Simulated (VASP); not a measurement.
# Li4Ge2Mo (R3m) in VASP: single point with PBE

Aim: the single point of Li4Ge2Mo with PBE.

Everything below comes from runs of VASP 6.6.1. Logs are shortened: lines on timing, memory, paths and dates and some standing lists are left out, and cuts for length are marked.

### Step 1. The cell of the first run

It takes space group R3m (No. 160, trigonal). The conventional cell has a = 4.628 Å, b = 4.628 Å, c = 19.010 Å, α = 90.00°, β = 90.00°, γ = 120.00°. Within 3.4 Å of Ge (site symmetry 3m) lie 10 Li at 2.55 to 3.23 Å and 1 Ge at 2.67 Å and 3 Mo at 2.84 Å. Ge (site symmetry 3m) has 1 Ge at 2.67 Å and 1 Mo at 2.70 Å and 12 Li at 2.90 to 3.29 Å within 3.5 Å. Within 3.2 Å of Mo (site symmetry 3m) lie 10 Li at 2.43 to 3.18 Å and 4 Ge at 2.70 to 2.84 Å. Within 3.4 Å of Li (site symmetry 3m) lie 5 Li at 2.57 to 3.05 Å and 3 Mo at 2.81 Å and 6 Ge at 3.23 to 3.25 Å. Within 3.4 Å of Li (site symmetry 3m) lie 5 Li at 2.57 to 3.03 Å and 6 Ge at 2.78 to 3.29 Å and 3 Mo at 3.18 Å. Li (site symmetry 3m) has 1 Mo at 2.43 Å and 4 Li at 2.76 to 3.05 Å and 6 Ge at 2.93 to 3.05 Å within 3.2 Å. Li (site symmetry 3m) has 4 Ge at 2.55 to 2.90 Å and 4 Li at 2.77 to 3.03 Å and 3 Mo at 3.11 Å within 3.4 Å.

### Step 2. Single point, PBE

File INCAR:

```
SYSTEM = Li4Ge2Mo
ALGO = Normal
EDIFF = 1E-6
ENCUT = 520
GGA = PE
ISIF = 2
ISMEAR = -1
LASPH = .True.
LCHARG = .True.
LELF = .True.
LREAL = .False.
LVHAR = .True.
LWAVE = .False.
NBANDS = 36
NELM = 80
PREC = Accurate
SIGMA = 0.1
```

File KPOINTS:

```
k-points
0
Gamma
  8 8 8
  0 0 0
```

File POSCAR:

```
Li4Ge2Mo
1.0
    4.6282690000      0.0000000000      0.0000000000
   -2.3141350000      4.0082060000      0.0000000000
   -2.3141350000      1.3360690000      6.3365360000
Ge Mo Li
2 1 4
Direct
    0.4069500000      0.5930500000      0.2208500000
    0.2664500000      0.7335500000      0.7993500000
    0.1244000000      0.8756000000      0.3732000000
    0.8360000000      0.1640000000      0.5080000000
    0.7006000000      0.2994000000      0.1018000000
    0.9967000000      0.0033000000      0.9901000000
    0.5410000000      0.4590000000      0.6230000000
```

Potentials or basis: VASP PAW PBE potentials, release 64 (Ge_d, Mo_sv, Li_sv).

Started as:

```sh
cat potpaw_PBE.64/Ge_d/POTCAR potpaw_PBE.64/Mo_sv/POTCAR potpaw_PBE.64/Li_sv/POTCAR > POTCAR
mpirun -np 1 vasp_std > vasp.out
```

OUTCAR:

```text
SYSTEM = Li4Ge2Mo
   EDIFF = 1E-6
   ENCUT = 520
   GGA = PE
   ISIF = 2
   ISMEAR = -1
   LASPH = .True.
   LREAL = .False.
   NELM = 80
   PREC = Accurate

 ion  position               nearest neighbor table
   1  0.407  0.593  0.221-   7 2.55   2 2.67   3 2.84   3 2.84   3 2.84
   2  0.266  0.734  0.799-   1 2.67   3 2.70
   3  0.124  0.876  0.373-   6 2.43   2 2.70   4 2.81   4 2.81   4 2.81   1 2.84   1 2.84   1 2.84

   4  0.836  0.164  0.508-   5 2.57   3 2.81   3 2.81   3 2.81
   5  0.701  0.299  0.102-   4 2.57
   6  0.997  0.003  0.990-   3 2.43
   7  0.541  0.459  0.623-   1 2.55

  LATTYP: Found a trigonal (rhomboedric) cell.
 ALAT       =     6.8769171618
 COS(alpha) =     0.7735247248

  Lattice vectors:

 A1 = (  -2.3141350000,   1.3360690000,   6.3365360000)
 A2 = (   0.0000000000,  -2.6721370000,   6.3365360000)
 A3 = (   2.3141340000,   1.3360690000,   6.3365360000)

Analysis of symmetry for initial positions (statically):
=====================================================================
 Subroutine PRICEL returns:
 Original cell was already a primitive cell.

 Routine SETGRP: Setting up the symmetry group for a
 trigonal (rhombohedral) supercell.

 Subroutine GETGRP returns: Found  6 space group operations
 (whereof  6 operations were pure point group operations)
 out of a pool of 12 trial point group operations.

The static configuration has the point symmetry C_3v.

Analysis of symmetry for dynamics (positions and initial velocities):
=====================================================================
 Subroutine PRICEL returns:
 Original cell was already a primitive cell.

 Routine SETGRP: Setting up the symmetry group for a
 trigonal (rhombohedral) supercell.

 Subroutine GETGRP returns: Found  6 space group operations
 (whereof  6 operations were pure point group operations)
 out of a pool of 12 trial point group operations.

The dynamic configuration has the point symmetry C_3v.

 Subroutine INISYM returns: Found  6 space group operations
 (whereof  6 operations are pure point group operations),
 and found     1 'primitive' translations

[... 103 lines left out ...]
   NELM   =     80;   NELMIN=  2; NELMDL= -5     # of ELM steps
   EDIFF  = 0.1E-05   stopping-criterion for ELM
   LREAL  =      F    real-space projection
   EDIFFG = 0.1E-04   stopping-criterion for IOM
   NSW    =      0    number of steps for IOM
   IBRION =     -1    ionic relax: 0-MD 1-quasi-New 2-CG
   NFREE  =      0    steps in history (QN), initial steepest desc. (CG)
   ISIF   =      2    stress and relaxation
   ISYM   =      2    0-nonsym 1-usesym 2-fastsym
   POTIM  = 0.5000    time-step for ionic-motion
   TEBEG  =    0.0;   TEEND  =   0.0 temperature during run
   PSTRESS=    0.0 pullay stress
   NELECT =      54.0000    total number of electrons
   NUPDOWN=      -1.0000    fix difference up-down
   EMIN   =  10.00;   EMAX   =-10.00  energy-range for DOS
   EFERMI =   0.00;   METHOD = LEGACY
   ISMEAR =    -1;   SIGMA  =   0.10  broadening in eV -4-tet -1-fermi 0-gaus
   EFERMI_NEDOS =   21; number of points for ismear=-14 and -15
   IALGO  =     38    algorithm
   IMIX   =      4    mixing-type and parameters
     AMIX     =   0.40;   BMIX     =  1.00
     AMIX_MAG =   1.60;   BMIX_MAG =  1.00
  volume/ion in A,a.u.               =      16.79       113.32
  Fermi-wavevector in a.u.,A,eV,Ry     =   1.263182  2.387068 21.709845  1.595629
  Thomas-Fermi vector in A             =   2.396552
   LORBIT       =      0    0 simple, 1 ext, 2 COOP (PROOUT), +10 PAW based schemes
   GGA     = PE    functional components
   LHFCALC =     F    Hartree Fock is set to
   AEXX    =    0.0000 exact exchange contribution
   IVDW    =     0    specifies the selected vdW correction
   LEPSILON=     F    determine dielectric tensor
   LRPA    =     F    only Hartree local field effects (RPA)
 non-spin polarized calculation
  energy-cutoff  :      520.00
  volume of cell :      117.55
 maximum number of plane-waves:      3194
 NGX is ok and might be reduce to    36

 number of electron      54.0000000 magnetization

 Free energy of the ion-electron system (eV)
  ---------------------------------------------------
  ext. energy  EPLUGINS =         0.00000000
  ---------------------------------------------------
  free energy    TOTEN  =       -27.35007924 eV

  energy without entropy =      -27.17226420  energy(sigma->0) =      -27.26117172

 E-fermi :   4.2984     XC(G=0):  -9.5919

 val. band max:        4.2984188583   @ k =   0.5000   0.3750   0.0000
 cond. band min:       4.3030929227   @ k =   0.5000   0.0000   0.1250
 fundamental gap:      0.0046740644
 Fermi energy:         4.2984255809

 k-point     1 :       0.0000    0.0000    0.0000
  band No.  band energies     occupation
      1     -56.1531      2.00000
      2     -41.9979      2.00000
      3     -41.8785      2.00000
      4     -41.7663      2.00000
      5     -41.5541      2.00000
      6     -30.2779      2.00000
[... 925 lines left out ...]
     35       9.1849      0.00000
     36       9.4936      0.00000

 [... further k-points ...]

------------------------ aborting loop because EDIFF is reached ----------------------------------------

  FORCE on cell =-STRESS in cart. coord.  units (eV):
  Direction    XX          YY          ZZ          XY          YZ          ZX
  --------------------------------------------------------------------------------------
  -------------------------------------------------------------------------------------
  Total       -5.5344630     -5.5344837     -1.1838978      0.0000007     -0.0000001      0.0000001
  in kB      -75.4337226    -75.4340038    -16.1363110      0.0000094     -0.0000008      0.0000008
  external PRESSURE =     -55.6680125 kB  Pullay stress =       0.0000000 kB

 VOLUME and BASIS-vectors are now :
 -----------------------------------------------------------------------------
  energy-cutoff  :      520.00
  volume of cell :      117.55
      direct lattice vectors                 reciprocal lattice vectors
     4.628269000  0.000000000  0.000000000     0.216063500  0.124744114  0.052604982
    -2.314135000  4.008206000  0.000000000     0.000000000  0.249488175 -0.052604991
    -2.314135000  1.336069000  6.336536000     0.000000000  0.000000000  0.157814932

 POSITION                                       TOTAL-FORCE (eV/Angst)
 -----------------------------------------------------------------------------------
     -0.00000      2.67214      1.39942        -0.000000      0.000000      0.747138
     -2.31414      4.00821      5.06511         0.000000     -0.000000     -1.560542
     -2.31414      4.00821      2.36480        -0.000000      0.000000      1.223404
      2.31413      1.33607      3.21896        -0.000000      0.000000      0.519464
      2.31413      1.33607      0.64506         0.000000     -0.000000     -0.092192
      2.31413      1.33607      6.27380         0.000000     -0.000000     -1.254437
     -0.00000      2.67214      3.94766        -0.000000      0.000000      0.417164
 -----------------------------------------------------------------------------------
    total drift:                                0.000019     -0.000077     -0.001053

  FREE ENERGIE OF THE ION-ELECTRON SYSTEM (eV)
  ---------------------------------------------------
  free  energy   TOTEN  =       -27.3500792389 eV

  energy  without entropy=      -27.1722642044  energy(sigma->0) =      -27.26117172
```

OSZICAR:

```text
N       E                     dE             d eps       ncg     rms          rms(c)
DAV:   1     0.585471576936E+03    0.58547E+03   -0.25926E+04  5568   0.288E+03
DAV:   2     0.650521941872E+02   -0.52042E+03   -0.50458E+03  4736   0.798E+02
DAV:   3    -0.153600017576E+02   -0.80412E+02   -0.78925E+02  5296   0.194E+02
DAV:   4    -0.276959972278E+02   -0.12336E+02   -0.12189E+02  8160   0.552E+01
DAV:   5    -0.283049349188E+02   -0.60894E+00   -0.60661E+00  6436   0.141E+01    0.882E+00
DAV:   6    -0.286180180962E+02   -0.31308E+00   -0.15637E+01  5324   0.123E+01    0.689E+00
DAV:   7    -0.274005486233E+02    0.12175E+01   -0.79804E+00  5640   0.965E+00    0.218E+00
DAV:   8    -0.273572817380E+02    0.43267E-01   -0.37265E-01  7400   0.403E+00    0.812E-01
DAV:   9    -0.273504179907E+02    0.68637E-02   -0.54130E-02  6772   0.262E+00    0.330E-01
DAV:  10    -0.273500095994E+02    0.40839E-03   -0.96043E-03  6344   0.563E-01    0.995E-02
DAV:  11    -0.273500761777E+02   -0.66578E-04   -0.55398E-04  7276   0.144E-01    0.482E-02
DAV:  12    -0.273500790591E+02   -0.28814E-05   -0.62320E-05  7020   0.548E-02    0.934E-03
DAV:  13    -0.273500792389E+02   -0.17970E-06   -0.65052E-06  6480   0.308E-02
   1 F= -.27350079E+02 E0= -.27261172E+02  d E =-.177815E+00
```

It took 4 min on 1 thread of Intel Xeon (Emerald Rapids), shared host; peak memory 0.41 GiB.

Results:

```yaml
Free_energy: -27.3501 eV
Largest_force: 1.561 eV/Å
Band_gap_on_the_k_mesh: zero (bands 27 and 28 overlap by 1.12 eV)
```

Forces on the atoms (eV/Å):
```
Ge   0.000  0.000  0.747
Ge   0.000  0.000 -1.561
Mo   0.000  0.000  1.223
Li   0.000  0.000  0.519
Li   0.000  0.000 -0.092
Li   0.000  0.000 -1.254
Li   0.000  0.000  0.417
```

Levels at points of the mesh, in eV from the Fermi level:
```csv
k point,band 24,band 25,band 26,band 27,band 28,band 29,band 30,band 31
"(0.00, 0.00, 0.00)",-0.91,-0.91,-0.73,1.00,1.00,1.62,2.18,2.18
"(0.50, 0.00, 0.00)",-1.94,-0.85,-0.80,-0.41,-0.06,0.11,1.04,2.18
"(0.50, 0.50, 0.00)",-2.22,-1.17,-0.30,-0.12,-0.03,0.39,1.43,1.87
"(0.00, 0.00, 0.50)",-0.74,-0.74,-0.03,0.15,0.15,1.04,2.38,2.87
```

Caveat: the cutoff is under 1.25 times the usual one of these potentials, so pressure, stress and relaxed cells hold a basis-set (Pulay) error; forces of over 1 eV/Å act on the atoms, so gaps and moduli don't describe the material at rest.
